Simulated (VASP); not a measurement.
# InAs (F-43m) in VASP: single point with LDA

Aim: the single point of InAs with LDA.

Everything below comes from runs of VASP 6.6.1. Logs are shortened: lines on timing, memory, paths and dates and some standing lists are left out, and cuts for length are marked.

## (1) The cell of the first run

It takes space group F-43m (No. 216, cubic). Conventional cell: a = 6.026 Å, b = 6.026 Å, c = 6.026 Å, α = 90.00°, β = 90.00°, γ = 90.00°. In (site symmetry -43m) has 4 As at 2.61 Å within 3.4 Å. As (site symmetry -43m) has 4 In at 2.61 Å within 3.4 Å.

## (2) Single point, LDA

Contents of POSCAR:

```
InAs
1.0
    0.0000000000      3.0130177026      3.0130177026
    3.0130177026      0.0000000000      3.0130177026
    3.0130177026      3.0130177026      0.0000000000
In As
1 1
Direct
    0.0000000000      0.0000000000      0.0000000000
    0.2500000000      0.2500000000      0.2500000000
```

Contents of INCAR.step1:

```
SYSTEM = InAs
ALGO = Normal
EDIFF = 1E-6
ENCUT = 400
GGA_COMPAT = .False.
ISIF = 2
ISMEAR = 0
LASPH = .True.
LCHARG = .True.
LORBIT = 11
LREAL = .False.
LWAVE = .False.
NBANDS = 16
NEDOS = 2001
NELM = 120
PREC = Accurate
SIGMA = 0.1
```

Contents of KPOINTS.step1:

```
k-points
0
Gamma
  12 12 12
  0 0 0
```

Contents of INCAR.step2:

```
SYSTEM = InAs
ALGO = Normal
EDIFF = 1E-6
ENCUT = 400
GGA_COMPAT = .False.
ICHARG = 11
ISIF = 2
ISMEAR = -5
LASPH = .True.
LCHARG = .False.
LORBIT = 10
LREAL = .False.
LWAVE = .False.
NBANDS = 16
NEDOS = 2001
NELM = 120
PREC = Accurate
SIGMA = 0.1
```

Contents of KPOINTS.step2:

```
k-points
0
Gamma
  18 18 18
  0 0 0
```

Potentials or basis: VASP PAW LDA potentials, release 64 (In_d, As).

On the command line:

```bash
$ cat potpaw_LDA.64/In_d/POTCAR potpaw_LDA.64/As/POTCAR > POTCAR
$ cp INCAR.step1 INCAR
$ cp KPOINTS.step1 KPOINTS
$ mpirun -np 1 vasp_std > vasp.out
$ cp INCAR.step2 INCAR
$ cp KPOINTS.step2 KPOINTS
$ mpirun -np 1 vasp_std > vasp.out
```

OUTCAR:

```text
SYSTEM = InAs
   EDIFF = 1E-6
   ENCUT = 400
   ICHARG = 11
   ISIF = 2
   ISMEAR = -5
   LASPH = .True.
   LORBIT = 10
   LREAL = .False.
   NELM = 120
   PREC = Accurate

 ion  position               nearest neighbor table
   1  0.000  0.000  0.000-   2 2.61   2 2.61   2 2.61   2 2.61
   2  0.250  0.250  0.250-   1 2.61   1 2.61   1 2.61   1 2.61

  LATTYP: Found a face centered cubic cell.
 ALAT       =     6.0260354052

  Lattice vectors:

 A1 = (   0.0000000000,   3.0130177026,   3.0130177026)
 A2 = (   3.0130177026,   0.0000000000,   3.0130177026)
 A3 = (   3.0130177026,   3.0130177026,   0.0000000000)

Analysis of symmetry for initial positions (statically):
=====================================================================
 Subroutine PRICEL returns:
 Original cell was already a primitive cell.

 Routine SETGRP: Setting up the symmetry group for a
 face centered cubic supercell.

 Subroutine GETGRP returns: Found 24 space group operations
 (whereof 24 operations were pure point group operations)
 out of a pool of 48 trial point group operations.

The static configuration has the point symmetry T_d .

Analysis of symmetry for dynamics (positions and initial velocities):
=====================================================================
 Subroutine PRICEL returns:
 Original cell was already a primitive cell.

 Routine SETGRP: Setting up the symmetry group for a
 face centered cubic supercell.

 Subroutine GETGRP returns: Found 24 space group operations
 (whereof 24 operations were pure point group operations)
 out of a pool of 48 trial point group operations.

The dynamic configuration has the point symmetry T_d .

 Subroutine INISYM returns: Found 24 space group operations
 (whereof 24 operations are pure point group operations),
 and found     1 'primitive' translations

----------------------------------------------------------------------------------------

                                     Primitive cell

  volume of cell :      54.7060

  direct lattice vectors                    reciprocal lattice vectors
     0.000000000  3.013017703  3.013017703    -0.165946586  0.165946586  0.165946586
     3.013017703  0.000000000  3.013017703     0.165946586 -0.165946586  0.165946586
     3.013017703  3.013017703  0.000000000     0.165946586  0.165946586 -0.165946586

  length of vectors
     4.261050499  4.261050499  4.261050499     0.287427918  0.287427918  0.287427918

  position of ions in fractional coordinates (direct lattice)
     0.000000000  0.000000000  0.000000000
     0.250000000  0.250000000  0.250000000

  ion indices of the primitive-cell ions
   primitive index   ion index
                 1           1
                 2           2

----------------------------------------------------------------------------------------

 KPOINTS: k-points

Automatic generation of k-mesh.
 Grid dimensions read from file:
 generate k-points for:   18   18   18

 Generating k-lattice:

  Cartesian coordinates                     Fractional coordinates (reciprocal lattice)
    -0.009219255  0.009219255  0.009219255     0.055555556  0.000000000  0.000000000
     0.009219255 -0.009219255  0.009219255     0.000000000  0.055555556  0.000000000
     0.009219255  0.009219255 -0.009219255     0.000000000  0.000000000  0.055555556

  Length of vectors
     0.015968218  0.015968218  0.015968218

  Shift w.r.t. Gamma in fractional coordinates (k-lattice)
     0.000000000  0.000000000  0.000000000

 TETIRR: Found    806 inequivalent tetrahedra from    34992

 Subroutine IBZKPT returns following result:
 ===========================================

 Found    195 irreducible k-points:

 Following reciprocal coordinates:
            Coordinates               Weight
  0.000000  0.000000  0.000000      1.000000
  0.055556  0.000000  0.000000      8.000000
  0.111111  0.000000  0.000000      8.000000
  0.166667  0.000000  0.000000      8.000000
  0.222222  0.000000  0.000000      8.000000
  0.277778  0.000000  0.000000      8.000000
[... 16 lines left out ...]
 -0.277778  0.055556  0.000000     24.000000
 -0.222222  0.055556  0.000000     24.000000
 [... further k-points ...]
   k-points           NKPTS =    195   k-points in BZ     NKDIM =    195   number of bands    NBANDS=     16
   number of dos      NEDOS =   2001   number of ions     NIONS =      2
   total plane-waves  NPLWV =  21952
   dimension x,y,z NGX =    28 NGY =   28 NGZ =   28
   dimension x,y,z NGXF=    56 NGYF=   56 NGZF=   56
   ions per type =               1   1
   NGX,Y,Z   is equivalent  to a cutoff of  10.92, 10.92, 10.92 a.u.
   NGXF,Y,Z  is equivalent  to a cutoff of  21.85, 21.85, 21.85 a.u.
 SYSTEM =  InAs
   PREC   = accura    normal or accurate (medium, high low for compatibility)
   ISTART =      0    job   : 0-new  1-cont  2-samecut
   ICHARG =     11    charge: 1-file 2-atom 10-const
   ISPIN  =      1    spin polarized calculation?
   LNONCOLLINEAR =      F non collinear calculations
   LSORBIT =      F    spin-orbit coupling
   LASPH  =      T    aspherical Exc in radial PAW
   ENCUT  =  400.0 eV  29.40 Ry    5.42 a.u.   6.95  6.95  6.95*2*pi/ulx,y,z
   NELM   =    120;   NELMIN=  2; NELMDL=  0     # of ELM steps
   EDIFF  = 0.1E-05   stopping-criterion for ELM
   LREAL  =      F    real-space projection
   EDIFFG = 0.1E-04   stopping-criterion for IOM
   NSW    =      0    number of steps for IOM
   IBRION =     -1    ionic relax: 0-MD 1-quasi-New 2-CG
   NFREE  =      0    steps in history (QN), initial steepest desc. (CG)
   ISIF   =      2    stress and relaxation
   ISYM   =      2    0-nonsym 1-usesym 2-fastsym
   POTIM  = 0.5000    time-step for ionic-motion
   TEBEG  =    0.0;   TEEND  =   0.0 temperature during run
   PSTRESS=    0.0 pullay stress
   NELECT =      18.0000    total number of electrons
   NUPDOWN=      -1.0000    fix difference up-down
   EMIN   =  10.00;   EMAX   =-10.00  energy-range for DOS
   EFERMI =   0.00;   METHOD = LEGACY
   ISMEAR =    -5;   SIGMA  =   0.10  broadening in eV -4-tet -1-fermi 0-gaus
   EFERMI_NEDOS =   21; number of points for ismear=-14 and -15
   IALGO  =     38    algorithm
   IMIX   =      4    mixing-type and parameters
     AMIX     =   0.40;   BMIX     =  1.00
     AMIX_MAG =   1.60;   BMIX_MAG =  1.00
  volume/ion in A,a.u.               =      27.35       184.59
  Fermi-wavevector in a.u.,A,eV,Ry     =   1.130197  2.135762 17.379324  1.277344
  Thomas-Fermi vector in A             =   2.266892
   LORBIT       =     10    0 simple, 1 ext, 2 COOP (PROOUT), +10 PAW based schemes
   GGA     = CA    functional components
   LHFCALC =     F    Hartree Fock is set to
   AEXX    =    0.0000 exact exchange contribution
   IVDW    =     0    specifies the selected vdW correction
   LEPSILON=     F    determine dielectric tensor
   LRPA    =     F    only Hartree local field effects (RPA)
 non-spin polarized calculation
 Fermi weights with tetrahedron method with Bloechl corrections
  energy-cutoff  :      400.00
  volume of cell :       54.71
 maximum number of plane-waves:      1018

 number of electron      18.0000015 magnetization

 Free energy of the ion-electron system (eV)
  ---------------------------------------------------
  ext. energy  EPLUGINS =         0.00000000
  ---------------------------------------------------
  free energy    TOTEN  =        -9.03116546 eV

  energy without entropy =       -9.03116546  energy(sigma->0) =       -9.03116546

 E-fermi :   4.4455     XC(G=0):  -9.4570

 val. band max:        4.4438434948   @ k =   0.0000   0.0000   0.0000
 cond. band min:       4.4438439124   @ k =   0.0000   0.0000   0.0000
 fundamental gap:      0.0000004176
 Fermi energy:         4.4454571872

 k-point     1 :       0.0000    0.0000    0.0000
  band No.  band energies     occupation
      1      -9.9345      2.00000
      2      -9.9345      2.00000
      3      -9.9345      2.00000
      4      -9.7990      2.00000
      5      -9.7990      2.00000
      6      -7.5378      2.00000
[... 8 lines left out ...]
     15      14.1903      0.00000
     16      14.1903      0.00000

 k-point     2 :       0.0556    0.0000    0.0000
  band No.  band energies     occupation
      1      -9.9391      2.00000
      2      -9.9331      2.00000
      3      -9.9331      2.00000
      4      -9.7991      2.00000
      5      -9.7991      2.00000
      6      -7.5044      2.00000
[... 8 lines left out ...]
     15      13.7951      0.00000
     16      13.7951      0.00000

 k-point     3 :       0.1111    0.0000    0.0000
  band No.  band energies     occupation
      1      -9.9522      2.00000
      2      -9.9295      2.00000
      3      -9.9295      2.00000
      4      -9.7992      2.00000
      5      -9.7992      2.00000
      6      -7.4061      2.00000
[... 8 lines left out ...]
     15      13.3336      0.00000
     16      13.3336      0.00000

 k-point     4 :       0.1667    0.0000    0.0000
  band No.  band energies     occupation
      1      -9.9715      2.00000
      2      -9.9241      2.00000
      3      -9.9241      2.00000
      4      -9.7991      2.00000
      5      -9.7991      2.00000
      6      -7.2478      2.00000
[... 8 lines left out ...]
     15      13.0291      0.00000
     16      13.0291      0.00000

 k-point     5 :       0.2222    0.0000    0.0000
  band No.  band energies     occupation
      1      -9.9942      2.00000
      2      -9.9180      2.00000
      3      -9.9180      2.00000
      4      -9.7985      2.00000
      5      -9.7985      2.00000
      6      -7.0380      2.00000
[... 8 lines left out ...]
     15      12.9406      0.00000
     16      12.9406      0.00000

 k-point     6 :       0.2778    0.0000    0.0000
  band No.  band energies     occupation
      1     -10.0172      2.00000
      2      -9.9121      2.00000
      3      -9.9121      2.00000
      4      -9.7972      2.00000
      5      -9.7972      2.00000
      6      -6.7903      2.00000
[... 8 lines left out ...]
     15      13.1031      0.00000
     16      13.1031      0.00000
[... 267 lines left out ...]
 k-point    21 :      -0.3889    0.0556    0.0000
  band No.  band energies     occupation
      1     -10.0599      2.00000
      2      -9.9019      2.00000
      3      -9.9014      2.00000
      4      -9.7944      2.00000
      5      -9.7918      2.00000
      6      -6.1850      2.00000
[... 8 lines left out ...]
     15      13.8967      0.00000
     16      14.8710      0.00000

 k-point    22 :      -0.3333    0.0556    0.0000
  band No.  band energies     occupation
      1     -10.0458      2.00000
      2      -9.9053      2.00000
      3      -9.9039      2.00000
      4      -9.7971      2.00000
      5      -9.7930      2.00000
      6      -6.4163      2.00000
[... 8 lines left out ...]
     15      13.2560      0.00000
     16      14.2864      0.00000

 k-point    23 :      -0.2778    0.0556    0.0000
  band No.  band energies     occupation
      1     -10.0268      2.00000
      2      -9.9103      2.00000
      3      -9.9077      2.00000
      4      -9.7994      2.00000
      5      -9.7945      2.00000
      6      -6.6781      2.00000
[... 8 lines left out ...]
     15      12.7941      0.00000
     16      13.8018      0.00000

 k-point    24 :      -0.2222    0.0556    0.0000
  band No.  band energies     occupation
      1     -10.0050      2.00000
      2      -9.9162      2.00000
      3      -9.9129      2.00000
      4      -9.8007      2.00000
      5      -9.7960      2.00000
      6      -6.9327      2.00000
[... 8 lines left out ...]
     15      12.7499      0.00000
     16      13.5583      0.00000

 [... further k-points ...]

------------------------ aborting loop because EDIFF is reached ----------------------------------------

  FORCE on cell =-STRESS in cart. coord.  units (eV):
  Direction    XX          YY          ZZ          XY          YZ          ZX
  --------------------------------------------------------------------------------------
  -------------------------------------------------------------------------------------
  Total        0.0505105      0.0505105      0.0505105      0.0000000      0.0000000     -0.0000000
  in kB        1.4793046      1.4793046      1.4793046      0.0000000      0.0000000     -0.0000000
  external PRESSURE =       1.4793046 kB  Pullay stress =       0.0000000 kB

 VOLUME and BASIS-vectors are now :
 -----------------------------------------------------------------------------
  energy-cutoff  :      400.00
  volume of cell :       54.71
      direct lattice vectors                 reciprocal lattice vectors
     0.000000000  3.013017703  3.013017703    -0.165946586  0.165946586  0.165946586
     3.013017703  0.000000000  3.013017703     0.165946586 -0.165946586  0.165946586
     3.013017703  3.013017703  0.000000000     0.165946586  0.165946586 -0.165946586

 POSITION                                       TOTAL-FORCE (eV/Angst)
 -----------------------------------------------------------------------------------
      0.00000      0.00000      0.00000        -0.000000     -0.000000     -0.000000
      1.50651      1.50651      1.50651         0.000000      0.000000      0.000000
 -----------------------------------------------------------------------------------
    total drift:                               -0.000000     -0.000000     -0.000000

  FREE ENERGIE OF THE ION-ELECTRON SYSTEM (eV)
  ---------------------------------------------------
  free  energy   TOTEN  =        -9.0311654581 eV

  energy  without entropy=       -9.0311654581  energy(sigma->0) =       -9.03116546

 total charge

# of ion       s       p       d       tot
------------------------------------------
    1        0.865   0.754   9.886  11.505
    2        1.229   1.571   0.023   2.822
--------------------------------------------------
tot          2.093   2.325   9.909  14.327
```

It took 59 s on 1 thread of Intel Xeon 8481C, shared host; peak memory 0.23 GiB.

What came out:

```yaml
Valence_electrons_inside_the_program's_atomic_spheres: In 11.51; As 2.82
```

Caveat: spin-orbit coupling is left out, which moves the levels of the heavy elements.
